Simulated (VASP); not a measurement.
# SrBi2O6 (P1) in VASP: further runs

The runs below take SrBi2O6 through single point, with PBE.

All numbers are computed with VASP 6.6.1; they aren't measurements. Logs are shortened: lines on timing, memory, paths and dates and some standing lists are left out, and cuts for length are marked.

## (1) The cell of the first run

The typed cell holds 9 atoms: a = 5.651 Å, b = 5.569 Å, c = 5.419 Å, α = 90.95°, β = 90.33°, γ = 59.83°.

## (2) Single point, PBE

INCAR

```
ALGO = Normal ; EDIFF = 1E-6
ENCUT = 520 ; GGA = PE
GGA_COMPAT = False ; ISIF = 2
ISMEAR = 1 ; LASPH = True
LCHARG = False ; LREAL = False
LWAVE = False ; NBANDS = 48
NELM = 120 ; PREC = Accurate
SIGMA = 0.079
```

KPOINTS

```
k-points
0
Gamma
  3 3 3
```

POSCAR

```
SrBi2O6
1.0
    2.8392800000      4.8864120000     -0.0161820000
   -2.7564010000      4.8385620000     -0.0465560000
    0.0292740000     -0.0349100000      5.4184270000
Sr Bi O
1 2 6
Direct
    0.0112418319      0.9827430470      0.9911597038
    0.3213075979      0.3374141533      0.4879576772
    0.6749087144      0.6477073065      0.4830994372
    0.6471446089      0.3400087079      0.2638039674
    1.0027438789      0.6330929883      0.2751761127
    0.3829738323      0.9898916652      0.2760276514
    1.0301458979      0.3682624853      0.7119777842
    0.3395418404      0.6268100074      0.6985507478
    0.5561985636      0.0668785632      0.7322088133
```

Potentials or basis: VASP PAW PBE potentials, release 64 (Sr_sv, Bi_d, O).

Command:

```console
cat potpaw_PBE.64/Sr_sv/POTCAR potpaw_PBE.64/Bi_d/POTCAR potpaw_PBE.64/O/POTCAR > POTCAR
mpirun -np 1 vasp_std > vasp.out
```

OUTCAR:

```text
EDIFF = 1E-6
   ENCUT = 520
   GGA = PE
   ISIF = 2
   ISMEAR = 1
   LASPH = True
   LREAL = False
   NELM = 120
   PREC = Accurate

 ion  position               nearest neighbor table
   1  0.011  0.983  0.991-   8 2.47   4 2.49   5 2.52   6 2.62   7 2.69   9 2.75   2 4.10   3 4.13
                             2 4.14   2 4.18   3 4.20   3 4.24   3 4.24   3 4.25   3 4.26   2 4.26
   2  0.321  0.337  0.488-   9 1.95   7 1.99   8 2.00   5 2.08   6 2.11   4 2.22   3 3.16   3 3.23
                             3 3.32   1 4.10   1 4.14   1 4.18   1 4.26   1 4.31   1 4.34
   3  0.675  0.648  0.483-   6 2.12   4 2.14   5 2.14   7 2.21   8 2.28   9 2.46   2 3.16   2 3.23
                             2 3.32   1 4.13   1 4.20   1 4.24   1 4.24   1 4.25   1 4.26
   4  0.647  0.340  0.264-   3 2.14   2 2.22   1 2.49
   5  0.003  0.633  0.275-   2 2.08   3 2.14   1 2.52
   6  0.383  0.990  0.276-   2 2.11   3 2.12   1 2.62
   7  0.030  0.368  0.712-   2 1.99   3 2.21   1 2.69
   8  0.340  0.627  0.699-   2 2.00   3 2.28   1 2.47
   9  0.556  0.067  0.732-   2 1.95   3 2.46   1 2.75

  LATTYP: Found a triclinic cell.
 ALAT       =     5.5688056315
 B/A-ratio  =     1.0148391282
 C/A-ratio  =     0.9730306449
 COS(alpha) =     0.0057195083
 COS(beta)  =     0.0166316980
 COS(gamma) =     0.5026015671

  Lattice vectors:

 A1 = (  -2.7564010000,   4.8385620000,  -0.0465560000)
 A2 = (   2.8392800000,   4.8864120000,  -0.0161820000)
 A3 = (  -0.0292740000,   0.0349100000,  -5.4184270000)

Analysis of symmetry for initial positions (statically):
=====================================================================
 Subroutine PRICEL returns:
 Original cell was already a primitive cell.

 Routine SETGRP: Setting up the symmetry group for a
 triclinic supercell.

 Subroutine GETGRP returns: Found  1 space group operations
 (whereof  1 operations were pure point group operations)
 out of a pool of  2 trial point group operations.

The static configuration has the point symmetry C_1 .

Analysis of symmetry for dynamics (positions and initial velocities):
=====================================================================
 Subroutine PRICEL returns:
 Original cell was already a primitive cell.

 Routine SETGRP: Setting up the symmetry group for a
 triclinic supercell.

 Subroutine GETGRP returns: Found  1 space group operations
 (whereof  1 operations were pure point group operations)
 out of a pool of  2 trial point group operations.

The dynamic configuration has the point symmetry C_1 .

 Subroutine INISYM returns: Found  1 space group operations
 (whereof  1 operations are pure point group operations),
 and found     1 'primitive' translations

----------------------------------------------------------------------------------------

                                     Primitive cell

  volume of cell :     147.4083

  direct lattice vectors                    reciprocal lattice vectors
     2.839280000  4.886412000 -0.016182000     0.177844601  0.101310408 -0.000308111
    -2.756401000  4.838562000 -0.046556000    -0.179610662  0.104369330  0.001642812
     0.029274000 -0.034910000  5.418427000    -0.001012115  0.001199319  0.184568602

  length of vectors
     5.651441852  5.568805632  5.418618535     0.204676808  0.207739370  0.184575274

  position of ions in fractional coordinates (direct lattice)
     0.011241832  0.982743047  0.991159704
     0.321307598  0.337414153  0.487957677
     0.674908714  0.647707307  0.483099437
     0.647144609  0.340008708  0.263803967
     0.002743879  0.633092988  0.275176113
     0.382973832  0.989891665  0.276027651
     0.030145898  0.368262485  0.711977784
     0.339541840  0.626810007  0.698550748
     0.556198564  0.066878563  0.732208813

  ion indices of the primitive-cell ions
   primitive index   ion index
                 1           1
                 2           2
                 3           3
                 4           4
                 5           5
                 6           6
                 7           7
                 8           8
                 9           9

----------------------------------------------------------------------------------------

 KPOINTS: k-points

Automatic generation of k-mesh.
 Grid dimensions read from file:
 generate k-points for:    3    3    3

 Generating k-lattice:

  Cartesian coordinates                     Fractional coordinates (reciprocal lattice)
     0.059281534  0.033770136 -0.000102704     0.333333333 -0.000000000 -0.000000000
    -0.059870221  0.034789777  0.000547604     0.000000000  0.333333333 -0.000000000
    -0.000337372  0.000399773  0.061522867     0.000000000  0.000000000  0.333333333

  Length of vectors
     0.068225603  0.069246457  0.061525091

  Shift w.r.t. Gamma in fractional coordinates (k-lattice)
     0.000000000  0.000000000  0.000000000

 Subroutine IBZKPT returns following result:
 ===========================================

 Found     14 irreducible k-points:

 Following reciprocal coordinates:
            Coordinates               Weight
  0.000000  0.000000  0.000000      1.000000
  0.333333 -0.000000  0.000000      2.000000
 -0.000000  0.333333  0.000000      2.000000
  0.333333  0.333333  0.000000      2.000000
 -0.333333  0.333333  0.000000      2.000000
 -0.000000  0.000000  0.333333      2.000000
  0.333333  0.000000  0.333333      2.000000
 -0.333333  0.000000  0.333333      2.000000
 -0.000000  0.333333  0.333333      2.000000
  0.333333  0.333333  0.333333      2.000000
 -0.333333  0.333333  0.333333      2.000000
  0.000000 -0.333333  0.333333      2.000000
  0.333333 -0.333333  0.333333      2.000000
 -0.333333 -0.333333  0.333333      2.000000
   k-points           NKPTS =     14   k-points in BZ     NKDIM =     14   number of bands    NBANDS=     48
   number of dos      NEDOS =    301   number of ions     NIONS =      9
   total plane-waves  NPLWV =  70560
   dimension x,y,z NGX =    42 NGY =   42 NGZ =   40
   dimension x,y,z NGXF=    84 NGYF=   84 NGZF=   80
   ions per type =               1   2   6
   NGX,Y,Z   is equivalent  to a cutoff of  12.35, 12.54, 12.27 a.u.
   NGXF,Y,Z  is equivalent  to a cutoff of  24.71, 25.08, 24.54 a.u.
 SYSTEM =  unknown system
   PREC   = accura    normal or accurate (medium, high low for compatibility)
   ISTART =      0    job   : 0-new  1-cont  2-samecut
   ICHARG =      2    charge: 1-file 2-atom 10-const
   ISPIN  =      1    spin polarized calculation?
   LNONCOLLINEAR =      F non collinear calculations
   LSORBIT =      F    spin-orbit coupling
   LASPH  =      T    aspherical Exc in radial PAW
   ENCUT  =  520.0 eV  38.22 Ry    6.18 a.u.  10.51 10.35 10.08*2*pi/ulx,y,z
   NELM   =    120;   NELMIN=  2; NELMDL= -5     # of ELM steps
   EDIFF  = 0.1E-05   stopping-criterion for ELM
   LREAL  =      F    real-space projection
   EDIFFG = 0.1E-04   stopping-criterion for IOM
   NSW    =      0    number of steps for IOM
   IBRION =     -1    ionic relax: 0-MD 1-quasi-New 2-CG
   NFREE  =      0    steps in history (QN), initial steepest desc. (CG)
   ISIF   =      2    stress and relaxation
   ISYM   =      2    0-nonsym 1-usesym 2-fastsym
   POTIM  = 0.5000    time-step for ionic-motion
   TEBEG  =    0.0;   TEEND  =   0.0 temperature during run
   PSTRESS=    0.0 pullay stress
   NELECT =      76.0000    total number of electrons
   NUPDOWN=      -1.0000    fix difference up-down
   EMIN   =  10.00;   EMAX   =-10.00  energy-range for DOS
   EFERMI =   0.00;   METHOD = LEGACY
   ISMEAR =     1;   SIGMA  =   0.08  broadening in eV -4-tet -1-fermi 0-gaus
   EFERMI_NEDOS =   21; number of points for ismear=-14 and -15
   IALGO  =     38    algorithm
   IMIX   =      4    mixing-type and parameters
     AMIX     =   0.40;   BMIX     =  1.00
     AMIX_MAG =   1.60;   BMIX_MAG =  1.00
  volume/ion in A,a.u.               =      16.38       110.53
  Fermi-wavevector in a.u.,A,eV,Ry     =   1.312720  2.480681 23.446014  1.723233
  Thomas-Fermi vector in A             =   2.443093
   LORBIT       =      0    0 simple, 1 ext, 2 COOP (PROOUT), +10 PAW based schemes
   GGA     = PE    functional components
   LHFCALC =     F    Hartree Fock is set to
   AEXX    =    0.0000 exact exchange contribution
   IVDW    =     0    specifies the selected vdW correction
   LEPSILON=     F    determine dielectric tensor
   LRPA    =     F    only Hartree local field effects (RPA)
 non-spin polarized calculation
 Methfessel and Paxton  Order N= 1 SIGMA  =   0.08
  energy-cutoff  :      520.00
  volume of cell :      147.41
 maximum number of plane-waves:      3985
 NGX is ok and might be reduce to    42
   NGX = 21   NGY = 21   NGZ = 21

 number of electron      75.9999986 magnetization

 Free energy of the ion-electron system (eV)
  ---------------------------------------------------
  ext. energy  EPLUGINS =         0.00000000
  ---------------------------------------------------
  free energy    TOTEN  =       -50.11986591 eV

  energy without entropy =      -50.12512624  energy(sigma->0) =      -50.12161936

 E-fermi :   2.2574     XC(G=0):  -9.6025

 val. band max:        2.2217177646   @ k =   0.3333   0.3333   0.0000
 cond. band min:       3.0704830049   @ k =   0.0000   0.0000   0.0000
 fundamental gap:      0.8487652403
 Fermi energy:         2.2574301391

 k-point     1 :       0.0000    0.0000    0.0000
  band No.  band energies     occupation
      1     -29.8629      2.00000
      2     -19.9124      2.00000
      3     -19.8051      2.00000
      4     -19.6807      2.00000
      5     -19.6495      2.00000
      6     -19.5430      2.00000
[... 40 lines left out ...]
     47      10.6980      0.00000
     48      11.3554      0.00000

 k-point     2 :       0.3333   -0.0000    0.0000
  band No.  band energies     occupation
      1     -29.8627      2.00000
      2     -19.9513      2.00000
      3     -19.9276      2.00000
      4     -19.6051      2.00000
      5     -19.5833      2.00000
      6     -19.5385      2.00000
[... 604 lines left out ...]
 k-point    14 :      -0.3333   -0.3333    0.3333
  band No.  band energies     occupation
      1     -29.8625      2.00000
      2     -19.9841      2.00000
      3     -19.8687      2.00000
      4     -19.6270      2.00000
      5     -19.5767      2.00000
      6     -19.5447      2.00000
[... 40 lines left out ...]
     47      11.0622      0.00000
     48      11.4749      0.00000

------------------------ aborting loop because EDIFF is reached ----------------------------------------

  FORCE on cell =-STRESS in cart. coord.  units (eV):
  Direction    XX          YY          ZZ          XY          YZ          ZX
  --------------------------------------------------------------------------------------
  -------------------------------------------------------------------------------------
  Total        5.8663834      5.1079011      5.0399863      0.5820286     -0.4243914      1.6520264
  in kB       63.7615838     55.5176573     54.7794931      6.3260553     -4.6127006     17.9558358
  external PRESSURE =      58.0195781 kB  Pullay stress =       0.0000000 kB

 VOLUME and BASIS-vectors are now :
 -----------------------------------------------------------------------------
  energy-cutoff  :      520.00
  volume of cell :      147.41
      direct lattice vectors                 reciprocal lattice vectors
     2.839280000  4.886412000 -0.016182000     0.177844601  0.101310408 -0.000308111
    -2.756401000  4.838562000 -0.046556000    -0.179610662  0.104369330  0.001642812
     0.029274000 -0.034910000  5.418427000    -0.001012115  0.001199319  0.184568602

 POSITION                                       TOTAL-FORCE (eV/Angst)
 -----------------------------------------------------------------------------------
     -2.64790      4.77539      5.32459        -0.224212      0.090085     -0.268743
     -0.00348      3.18561      2.62306         1.147044      1.022299     -2.857527
      0.14506      6.41499      2.57656        -1.204405     -0.158179      1.149931
      0.90795      4.79816      1.40310        -0.550209      0.524324      0.618216
     -1.72921      3.06706      1.46150        -0.533964     -0.306963     -0.477339
     -1.63309      6.65138      1.44335         0.228175     -0.717074     -0.721270
     -0.90864      1.90431      3.84017        -2.533658     -2.532307      1.019533
     -0.74324      4.66761      3.75037        -0.299443      2.726750      0.316304
      1.41629      3.01585      3.95531         3.970673     -0.648934      1.220895
 -----------------------------------------------------------------------------------
    total drift:                               -0.000738     -0.000002     -0.000101

  FREE ENERGIE OF THE ION-ELECTRON SYSTEM (eV)
  ---------------------------------------------------
  free  energy   TOTEN  =       -50.1198659120 eV

  energy  without entropy=      -50.1251262435  energy(sigma->0) =      -50.12161936
```

It took 2.7 min on 1 thread of Intel Xeon (Emerald Rapids), shared host; peak memory 0.3 GiB.

Results:

```
Free energy            : -50.1199 eV
Pressure               : 5.8 GPa
Largest force          : 4.205 eV/Å
Band gap on the k mesh : 0.85 eV (least direct gap 0.93 eV)
```

Forces in eV/Å, atoms in the order of the input:
```
Sr  -0.224  0.090 -0.269
Bi   1.147  1.022 -2.858
Bi  -1.204 -0.158  1.150
O   -0.550  0.524  0.618
O   -0.534 -0.307 -0.477
O    0.228 -0.717 -0.721
O   -2.534 -2.532  1.020
O   -0.299  2.727  0.316
O    3.971 -0.649  1.221
```

Caveat: the k points lie up to 0.43 Å⁻¹ apart; spin-orbit coupling is left out, which moves the levels of the heavy elements; forces of over 1 eV/Å act on the atoms, so gaps and moduli don't describe the material at rest. A k mesh can miss the band edges.

## (3) Single point, PBE

INCAR

```
SYSTEM = SrBi2O6
PREC     = Accurate       ! precision mode
ENCUT    = 520            ! plane-wave cutoff, eV
EDIFF    = 1E-6           ! SCF threshold, eV
ISMEAR   = 1              ! smearing method
SIGMA    = 0.079          ! smearing width, eV
LREAL    = .False.        ! projectors in reciprocal space
LASPH    = .True.         ! aspherical terms in the spheres
NELM     = 120            ! most SCF steps
ALGO     = Normal         ! electronic algorithm
ISIF     = 2              ! what is computed and relaxed
LWAVE    = .False.        ! write WAVECAR
LCHARG   = .False.        ! write CHGCAR
GGA      = PE             ! functional
NBANDS   = 48             ! bands
GGA_COMPAT= .False.
```

KPOINTS

```
regular mesh
0
Gamma
  3 3 3
  0 0 0
```

POSCAR

```
SrBi2O6
1.0
    2.8392800000      4.8864120000     -0.0161820000
   -2.7564010000      4.8385620000     -0.0465560000
    0.0292740000     -0.0349100000      5.4184270000
Sr Bi O
1 2 6
Direct
    0.0161008245      0.9923965715      0.9752392269
    0.3109220325      0.3235690394      0.4907192476
    0.6797571117      0.6675588423      0.4897208542
    0.6436238065      0.3469132699      0.3162834924
    1.0064747955      0.5892600880      0.2541961658
    0.3882103769      0.9861102707      0.2592531689
    0.9488236474      0.3608452940      0.7056884549
    0.3425772957      0.6768814332      0.6607158273
    0.6747584160     -0.0663909378      0.7262375306
```

Potentials or basis: VASP PAW PBE potentials, release 64 (Sr_sv, Bi_d, O).

Command:

```console
cat potpaw_PBE.64/Sr_sv/POTCAR potpaw_PBE.64/Bi_d/POTCAR potpaw_PBE.64/O/POTCAR > POTCAR
mpirun -np 1 vasp_std > vasp.out
```

It took 2.4 min on 1 thread of Intel Xeon (Emerald Rapids), shared host; peak memory 0.3 GiB.

Results (log left out):

- Free energy: -49.7736 eV
- Pressure: 6.4 GPa
- Largest force: 4.202 eV/Å
- Band gap on the k mesh: 0.58 eV (least direct gap 0.68 eV)

Forces in eV/Å, atoms in the order of the input:
```
Sr  -0.068 -0.357  0.754
Bi   0.916  2.464  0.770
Bi  -0.382 -3.351 -2.506
O    0.567 -0.994 -1.422
O   -0.177  0.344 -0.478
O   -0.221  0.171 -0.050
O    2.597  1.472  0.631
O   -0.508 -1.709  1.158
O   -2.723  1.961  1.142
```

Stress tensor (GPa, compression positive):
```
10.83 -1.88 -0.15
-1.88  1.62  3.17
-0.15  3.17  6.63
```

Levels at points of the mesh, in eV from the valence-band top:
| k point | band 35 | band 36 | band 37 | band 38 | band 39 | band 40 | band 41 | band 42 |
| --- | --- | --- | --- | --- | --- | --- | --- | --- |
| (0.00, 0.00, 0.00) | -0.63 | -0.52 | -0.15 | -0.10 | 0.58 | 3.15 | 5.84 | 6.76 |

Caveat: the k points lie up to 0.43 Å⁻¹ apart; spin-orbit coupling is left out, which moves the levels of the heavy elements; forces of over 1 eV/Å act on the atoms, so gaps and moduli don't describe the material at rest. A k mesh can miss the band edges.
